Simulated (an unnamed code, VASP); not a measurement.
# Two plane-wave programs on HfTe5Mo

```
CELL_PARAMETERS angstrom
4.61952 0.00000 0.00000
0.00000 4.61952 0.00000
0.00000 0.00000 8.32811
ATOMIC_POSITIONS crystal
Hf 0.00000 0.00000 0.00000
Te 0.50000 0.50000 0.00000
Te 0.00000 0.50000 0.30086
Te 0.00000 0.50000 0.69914
Te 0.50000 0.00000 0.69914
Te 0.50000 0.00000 0.30086
Mo 0.50000 0.50000 0.50000
```

Change from the starting cell: species swapped into the MgPPt5 type (P4/mmm, No. 123).

Alike in both runs: functional PBE; k mesh 4 × 4 × 2; occupations gaussian, width 0.2 eV; no spin polarisation.

The unnamed code relaxed the structure, and its values are those at the end. VASP's run is a single point on that final structure, the one shown.

```csv
,VASP,unnamed code
version,VASP 6.6.1,unnamed code
potentials or method,"VASP PAW PBE potentials, release 64 (Hf_pv, Te, Mo_sv)","scalar-relativistic, plane waves, PAW"
plane-wave cutoff (eV),500,420
valence electrons in the cell,54,120
```

```tsv
	VASP	unnamed code	unnamed code less VASP
gap on the k mesh at the Fermi level (eV)	none	none	-
pressure (GPa)	-0.3	-0.2	+0.14
rms of the force components (eV/Å)	0.023	0.029	+0.0066
```

A gap of «none» marks a metal or a gap that the smearing closes. VASP's potentials hold 54 valence electrons a cell and the unnamed code's 120, so a difference there can come from the potentials and not from the codes.

The k mesh is coarse, so the values compare programs but aren't converged. Spin-orbit coupling is off throughout.

How long it took:

|  | unnamed code | VASP |
| --- | --- | --- |
| wall time | 60 s | not given |
| run on | 1 thread | 1 core |
| processor | Intel Xeon Platinum 8259CL (Skylake/Cascade Lake) | AMD EPYC 7R43 (Zen 3) |
| launch command | `dft run input.yaml --threads 1 --pin off --max-ram 2560MiB --backend cpu --events-out ev --progress --plain --runs-dir out` | `mpirun -np 1 vasp_std > vasp.out` |

Each run was timed once on a shared host, so it is rough. The unnamed code's time covers its whole relaxation, of 5 steps. The unnamed code was a development build. These times show the scale of the cost.
